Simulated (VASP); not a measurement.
# Tl15Pd8 (a cell with a defect) in VASP: single point with PBE

Aim: the single point of Tl15Pd8 (a cell with a defect) with PBE.

Everything below comes from runs of VASP 6.6.1. Logs are shortened: lines on timing, memory, paths and dates and some standing lists are left out, and cuts for length are marked.

## Step 1: The cell of the first run

The cell holds a defect, 23 atoms: a = 11.181 Å, b = 11.181 Å, c = 5.590 Å, α = 105.56°, β = 105.56°, γ = 117.61°.

## Step 2: Single point, PBE

File INCAR:

```
  PREC = Accurate
  ENCUT = 400
  EDIFF = 1E-6
  ISMEAR = -1
  SIGMA = 0.05
  LREAL = False
  LASPH = True
  NELM = 120
  ALGO = Normal
  ISIF = 2
  LWAVE = False
  LCHARG = False
  GGA = PE
  NBANDS = 154
  GGA_COMPAT = False
```

File KPOINTS:

```
Automatic mesh
0
Gamma
  2 2 3
```

File POSCAR:

```
Tl15Pd8
1.0
   -6.7626849800      6.7626849800      5.7914054400
    6.7626849800     -6.7626849800      5.7914054400
    3.3813424900      3.3813424900     -2.8957027200
Pd Tl
8 15
Direct
    0.1160209165      0.1180216012     -0.0297074314
    0.3702814222      0.3694566758     -0.0363762323
    0.1286289685      0.6289948010      0.0169860049
    0.3745062111      0.8729173466      0.0036918768
    0.6316182171      0.1246259485      0.0426765406
    0.8950405629      0.3795902631      0.0486164890
    0.6195655903      0.6225976700     -0.0277593885
    0.8728315294      0.8719528104     -0.0138189196
    0.3510498003      0.0965227145      0.8797314998
    0.0766482135      0.1640231987      0.4804791306
    0.1744536133      0.4187727712      0.1592105803
    0.4098635746      0.3363268061      0.4693890089
    0.3261437126      0.5795308666      0.8099518189
    0.0840826954      0.6707249850      0.5165365547
    0.1791834622      0.9296814545      0.1973338998
    0.4269160513      0.8447911274      0.5120722036
    0.8253179766      0.0780681764      0.8277854161
    0.5962424484      0.2249444347      0.6391039968
    0.9055513347      0.3346124234      0.5235503370
    0.8369935766      0.5855271095      0.8457657006
    0.5839338639      0.6591749112      0.4690443233
    0.6659446569      0.9138526261      0.1741268451
    0.9125569174      0.8229121237      0.4825833245
```

Potentials or basis: VASP PAW PBE potentials, release 64 (Pd, Tl_d).

Started as:

```
cat potpaw_PBE.64/Pd/POTCAR potpaw_PBE.64/Tl_d/POTCAR > POTCAR
mpirun -np 1 vasp_std > vasp.out
```

OUTCAR:

```text
PREC = Accurate
   ENCUT = 400
   EDIFF = 1E-6
   ISMEAR = -1
   LREAL = False
   LASPH = True
   NELM = 120
   ISIF = 2
   GGA = PE

 ion  position               nearest neighbor table
   1  0.116  0.118  0.970-  10 2.88   8 2.88  23 2.90   9 2.91  17 2.91  12 2.92  11 2.92  10 2.95
                             2 2.95  15 2.98
   2  0.370  0.369  0.964-   9 2.85  12 2.87  10 2.88   7 2.89  12 2.89  11 2.89  13 2.90  21 2.91
                             1 2.95
   3  0.129  0.629  0.017-   4 2.88  11 2.88   6 2.90  20 2.90  14 2.91  19 2.91  14 2.92  16 2.93
                            13 2.95  15 2.96
   4  0.375  0.873  0.004-   5 2.84  14 2.87   9 2.87   3 2.88  16 2.88  13 2.89  22 2.91  15 2.92
                            16 2.93  18 3.60
   5  0.632  0.125  0.043-  19 2.77  18 2.79  22 2.80   4 2.84   9 2.86  17 2.92  16 2.93   6 2.99
                            18 3.41
   6  0.895  0.380  0.049-  18 2.79  11 2.81  19 2.81  14 2.83  17 2.88  19 2.89   3 2.90   5 2.99
                            20 3.07
   7  0.620  0.623  0.972-  21 2.86   8 2.87  20 2.88  22 2.88  12 2.89   2 2.89  21 2.90  13 2.92
                            23 2.94
   8  0.873  0.872  0.986-   7 2.87   1 2.88  20 2.89  17 2.89  10 2.89  23 2.91  23 2.93  21 2.94
                            22 2.95  15 2.99
   9  0.351  0.097  0.880-   2 2.85   5 2.86   4 2.87   1 2.91  15 3.26  15 3.26  18 3.28  12 3.31
                            16 3.59  14 3.75  10 3.79  18 3.80  23 3.87  12 3.92
  10  0.077  0.164  0.480-   2 2.88   1 2.88   8 2.89   1 2.95  19 3.28  12 3.34  23 3.39  15 3.50
                            17 3.50  11 3.58  22 3.63  13 3.66  11 3.67  17 3.74   9 3.79
  11  0.174  0.419  0.159-   6 2.81   3 2.88   2 2.89   1 2.92  13 3.11  13 3.28  12 3.38  17 3.43
                            19 3.52  10 3.58  21 3.61  10 3.67  14 3.69  16 3.75  19 3.97
  12  0.410  0.336  0.469-   2 2.87   7 2.89   2 2.89   1 2.92  18 2.96  21 3.21   9 3.31  10 3.34
                            11 3.38  13 3.53  15 3.60  20 3.76   9 3.92
  13  0.326  0.580  0.810-   4 2.89   2 2.90   7 2.92   3 2.95  11 3.11  11 3.28  22 3.34  14 3.48
                            12 3.53  21 3.58  10 3.66  16 3.66  16 3.71  19 3.72  21 3.77
  14  0.084  0.671  0.517-   6 2.83   4 2.87   3 2.91   3 2.92  23 3.10  19 3.36  16 3.41  13 3.48
                            20 3.56  15 3.61  20 3.63  15 3.69  11 3.69   9 3.75
  15  0.179  0.930  0.197-   4 2.92   3 2.96   1 2.98   8 2.99   9 3.26   9 3.26  20 3.40  10 3.50
                            16 3.52  12 3.60  14 3.61  23 3.62  14 3.69  18 3.73  23 3.75
  16  0.427  0.845  0.512-   4 2.88   5 2.93   4 2.93   3 2.93  21 3.28  14 3.41  17 3.51  18 3.52
                            15 3.52  22 3.56  22 3.59   9 3.59  13 3.66  13 3.71  11 3.75
  17  0.825  0.078  0.828-   6 2.88   8 2.89   1 2.91   5 2.92  22 3.13  22 3.32  11 3.43  10 3.50
                            16 3.51  19 3.60  23 3.67  21 3.69  18 3.71  19 3.73  10 3.74
  18  0.596  0.225  0.639-   5 2.79   6 2.79  12 2.96  20 3.26   9 3.28  19 3.40   5 3.41  16 3.52
                             4 3.60  17 3.71  15 3.73   9 3.80
  19  0.906  0.335  0.524-   5 2.77   6 2.81   6 2.89   3 2.91  10 3.28  14 3.36  18 3.40  20 3.42
                            11 3.52  17 3.60  22 3.70  13 3.72  17 3.73  11 3.97
  20  0.837  0.586  0.846-   7 2.88   8 2.89   3 2.90   6 3.07  18 3.26  15 3.40  23 3.42  19 3.42
                            14 3.56  21 3.61  14 3.63  23 3.69  12 3.76
  21  0.584  0.659  0.469-   7 2.86   7 2.90   2 2.91   8 2.94  12 3.21  23 3.22  16 3.28  22 3.55
                            13 3.58  20 3.61  11 3.61  17 3.69  22 3.76  13 3.77
  22  0.666  0.914  0.174-   5 2.80   7 2.88   4 2.91   8 2.95  17 3.13  17 3.32  13 3.34  21 3.55
                            23 3.55  16 3.56  16 3.59  10 3.63  19 3.70  21 3.76
  23  0.913  0.823  0.483-   1 2.90   8 2.91   8 2.93   7 2.94  14 3.10  21 3.22  10 3.39  20 3.42
                            22 3.55  15 3.62  17 3.67  20 3.69  15 3.75   9 3.87

  Warning from LATTYP: Got some problem with cell dimensions!
  Tried to take original basis but could not verify dimensions!
  LATTYP: Found a base centered monoclinic cell.
 ALAT       =    11.1807062947
 B/A-ratio  =     1.7107829442
 C/A-ratio  =     0.5000000000
 COS(beta)  =    -0.4633891412

  Lattice vectors:

 A1 = (   3.3813424900, -10.1440274700,  -2.8957027200)
 A2 = ( -10.1440274700,   3.3813424900,  -2.8957027200)
 A3 = (   3.3813424900,   3.3813424900,  -2.8957027200)

Analysis of symmetry for initial positions (statically):
=====================================================================
 Subroutine PRICEL returns:
 Original cell was already a primitive cell.

 Routine SETGRP: Setting up the symmetry group for a
 base centered monoclinic supercell.

 Subroutine GETGRP returns: Found  1 space group operations
 (whereof  1 operations were pure point group operations)
 out of a pool of  4 trial point group operations.

The static configuration has the point symmetry C_1 .

Analysis of symmetry for dynamics (positions and initial velocities):
=====================================================================
 Subroutine PRICEL returns:
 Original cell was already a primitive cell.

[... 100 lines left out ...]
 ===========================================

 Found      8 irreducible k-points:

 Following reciprocal coordinates:
            Coordinates               Weight
  0.000000  0.000000  0.000000      1.000000
  0.500000  0.000000  0.000000      1.000000
  0.000000  0.500000  0.000000      1.000000
  0.500000  0.500000  0.000000      1.000000
  0.000000  0.000000  0.333333      2.000000
  0.500000  0.000000  0.333333      2.000000
  0.000000  0.500000 -0.333333      2.000000
  0.500000  0.500000  0.333333      2.000000
   k-points           NKPTS =      8   k-points in BZ     NKDIM =      8   number of bands    NBANDS=    154
   number of dos      NEDOS =    301   number of ions     NIONS =     23
   total plane-waves  NPLWV = 230400
   dimension x,y,z NGX =    80 NGY =   80 NGZ =   36
   dimension x,y,z NGXF=   160 NGYF=  160 NGZF=   72
   ions per type =               8  15
   NGX,Y,Z   is equivalent  to a cutoff of  11.90, 11.90, 10.71 a.u.
   NGXF,Y,Z  is equivalent  to a cutoff of  23.79, 23.79, 21.41 a.u.
 SYSTEM =  unknown system
   PREC   = accura    normal or accurate (medium, high low for compatibility)
   ISTART =      0    job   : 0-new  1-cont  2-samecut
   ICHARG =      2    charge: 1-file 2-atom 10-const
   ISPIN  =      1    spin polarized calculation?
   LNONCOLLINEAR =      F non collinear calculations
   LSORBIT =      F    spin-orbit coupling
   LASPH  =      T    aspherical Exc in radial PAW
   ENCUT  =  400.0 eV  29.40 Ry    5.42 a.u.  18.23 18.23  9.12*2*pi/ulx,y,z
   NELM   =    120;   NELMIN=  2; NELMDL= -5     # of ELM steps
   EDIFF  = 0.1E-05   stopping-criterion for ELM
   LREAL  =      F    real-space projection
   EDIFFG = 0.1E-04   stopping-criterion for IOM
   NSW    =      0    number of steps for IOM
   IBRION =     -1    ionic relax: 0-MD 1-quasi-New 2-CG
   NFREE  =      0    steps in history (QN), initial steepest desc. (CG)
   ISIF   =      2    stress and relaxation
   ISYM   =      2    0-nonsym 1-usesym 2-fastsym
   POTIM  = 0.5000    time-step for ionic-motion
   TEBEG  =    0.0;   TEEND  =   0.0 temperature during run
   PSTRESS=    0.0 pullay stress
   NELECT =     275.0000    total number of electrons
   NUPDOWN=      -1.0000    fix difference up-down
   EMIN   =  10.00;   EMAX   =-10.00  energy-range for DOS
   EFERMI =   0.00;   METHOD = LEGACY
   ISMEAR =    -1;   SIGMA  =   0.05  broadening in eV -4-tet -1-fermi 0-gaus
   EFERMI_NEDOS =   21; number of points for ismear=-14 and -15
   IALGO  =     38    algorithm
   IMIX   =      4    mixing-type and parameters
     AMIX     =   0.40;   BMIX     =  1.00
     AMIX_MAG =   1.60;   BMIX_MAG =  1.00
  volume/ion in A,a.u.               =      23.03       155.43
  Fermi-wavevector in a.u.,A,eV,Ry     =   1.315735  2.486378 23.553829  1.731158
  Thomas-Fermi vector in A             =   2.445896
   LORBIT       =      0    0 simple, 1 ext, 2 COOP (PROOUT), +10 PAW based schemes
   GGA     = PE    functional components
   LHFCALC =     F    Hartree Fock is set to
   AEXX    =    0.0000 exact exchange contribution
   IVDW    =     0    specifies the selected vdW correction
   LEPSILON=     F    determine dielectric tensor
   LRPA    =     F    only Hartree local field effects (RPA)
 non-spin polarized calculation
  energy-cutoff  :      400.00
  volume of cell :      529.73
 maximum number of plane-waves:      9652
 NGX is ok and might be reduce to    80
   NGX = 37   NGY = 37   NGZ = 19

 number of electron     275.0000004 magnetization

 Free energy of the ion-electron system (eV)
  ---------------------------------------------------
  ext. energy  EPLUGINS =         0.00000000
  ---------------------------------------------------
  free energy    TOTEN  =       -77.22811221 eV

  energy without entropy =      -77.17373000  energy(sigma->0) =      -77.20092110

 E-fermi :   7.6926     XC(G=0): -10.9728

 val. band max:        7.6277188039   @ k =   0.5000   0.5000   0.0000
 cond. band min:       7.6967452170   @ k =   0.0000   0.0000   0.0000
 fundamental gap:      0.0690264131
 Fermi energy:         7.6925787416

 k-point     1 :       0.0000    0.0000    0.0000
  band No.  band energies     occupation
      1      -4.3844      2.00000
      2      -4.2842      2.00000
      3      -4.2635      2.00000
      4      -4.2361      2.00000
      5      -4.2206      2.00000
      6      -4.2025      2.00000
[... 1205 lines left out ...]
    148       9.5817      0.00000
    149       9.7894      0.00000
 [bands above 149 left out]

------------------------ aborting loop because EDIFF is reached ----------------------------------------

  FORCE on cell =-STRESS in cart. coord.  units (eV):
  Direction    XX          YY          ZZ          XY          YZ          ZX
  --------------------------------------------------------------------------------------
  -------------------------------------------------------------------------------------
  Total        8.6764506     10.9161711      5.9238179      0.8537063      1.0143748      1.2947255
  in kB       26.2422097     33.0163178     17.9167818      2.5820627      3.0680099      3.9159397
  external PRESSURE =      25.7251031 kB  Pullay stress =       0.0000000 kB

 VOLUME and BASIS-vectors are now :
 -----------------------------------------------------------------------------
  energy-cutoff  :      400.00
  volume of cell :      529.73
      direct lattice vectors                 reciprocal lattice vectors
    -6.762684980  6.762684980  5.791405440     0.000000000  0.073935131  0.086334829
     6.762684980 -6.762684980  5.791405440     0.073935131  0.000000000  0.086334829
     3.381342490  3.381342490 -2.895702720     0.147870262  0.147870262  0.000000000

 POSITION                                       TOTAL-FORCE (eV/Angst)
 -----------------------------------------------------------------------------------
      3.29442      3.26736     -1.45424         0.022095      0.029427      0.008479
      3.25276      3.26392      1.49376         0.078895      0.000628     -0.022287
      3.44125     -3.32638      4.33852         0.026832     -0.002406      0.010181
      3.38308     -3.35811      7.21365         0.047966      0.007290      0.016034
     -3.28432      3.57293      4.25614         0.069100     -0.014261      0.015638
     -3.32144      3.65022      7.24113         0.025921     -0.061148     -0.003548
[... 15 lines left out ...]
      2.26531     -1.08774      8.64503         0.029208     -0.002646      0.021107
      1.02554      2.23802      8.65339         0.020263      0.004629      0.004350
 -----------------------------------------------------------------------------------
    total drift:                                0.000921      0.000877      0.000151

  FREE ENERGIE OF THE ION-ELECTRON SYSTEM (eV)
  ---------------------------------------------------
  free  energy   TOTEN  =       -77.2281122124 eV

  energy  without entropy=      -77.1737299962  energy(sigma->0) =      -77.20092110
```

Wall time 23 min (1 thread of Intel Xeon 8259CL, shared host); peak memory 0.71 GiB.

Results:

| Quantity | Value |
| --- | --- |
| Free energy | -77.2281 eV |
| Pressure | 2.6 GPa |
| Largest force | 0.589 eV/Å |
| Band gap on the k mesh | zero (an odd number of electrons rules out a gap without spin polarisation) |

Forces on the atoms (eV/Å):
```
Pd   0.022  0.029  0.008
Pd   0.079  0.001 -0.022
Pd   0.027 -0.002  0.010
Pd   0.048  0.007  0.016
Pd   0.069 -0.014  0.016
Pd   0.026 -0.061 -0.004
Pd   0.043 -0.021  0.003
Pd   0.010  0.015 -0.004
Tl   0.040  0.003  0.084
Tl   0.005  0.007 -0.011
Tl   0.030  0.006 -0.029
Tl   0.068  0.062 -0.016
Tl   0.032 -0.001  0.002
Tl   0.025 -0.002  0.005
Tl  -0.006 -0.023 -0.016
Tl  -0.002  0.030 -0.033
Tl   0.013  0.014  0.002
Tl  -0.577 -0.118 -0.014
Tl  -0.016  0.020  0.076
Tl   0.024  0.025 -0.099
Tl  -0.010  0.020  0.000
Tl   0.029 -0.003  0.021
Tl   0.020  0.005  0.004
```

Caveat: the k points lie up to 0.42 Å⁻¹ apart, too coarse for converged energies and pressures of a metal; spin-orbit coupling is left out, which moves the levels of the heavy elements.

The gap in the log of VASP goes by the Fermi energy; the results here count the filled bands.